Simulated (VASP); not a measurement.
The system is HgOs.

```xyz
2
Lattice="0.0000 2.6912 2.6912 2.6912 0.0000 2.6912 2.6912 2.6912 0.0000" Properties=species:S:1:pos:R:3 pbc="T T T"
Hg    0.0000    0.0000    0.0000
Os    2.6912    2.6912    2.6912
```

```yaml
Program: VASP 6.6.1
Task: relaxation of cell and atoms
Functional: PBE
Potentials_or_basis: VASP PAW PBE potentials, release 64 (Hg, Os)
Cutoff: 600 eV
k_mesh: 18 × 18 × 18
Occupations: gaussian, width 0.1 eV
Spin: no spin polarisation
```

At the start: pressure 4.2 GPa; volume 19.49 Å³/atom.

Q: Where does the relaxation end?

A: Over 3 steps the energy falls by 6.9 meV/atom and the volume is 20.04 Å³/atom (+2.8 %); space group Fm-3m (No. 225, to 0.1 Å) before and after.

The path:
```
step  energy change (eV)  largest force (eV/Å)  pressure (GPa)  volume (Å³)
   1              0.0000                0.0000            4.21        38.98
   2              0.0212                0.0000           -5.70        41.94
   3             -0.0138                0.0000           -0.05        40.08
```

Final structure:
```xyz
2
Lattice="0.0000 2.7163 2.7163 2.7163 0.0000 2.7163 2.7163 2.7163 0.0000" Properties=species:S:1:pos:R:3 pbc="T T T"
Hg    0.0000    0.0000    0.0000
Os    2.7163    2.7163    2.7163
```

The PBE cell relaxation behind this (2 atoms in its input) took 6 min of wall time on one MPI rank of Intel Xeon 6975P-C (Granite Rapids). Command: `mpirun -np 1 vasp_std > vasp.out`. The host was shared with other jobs.
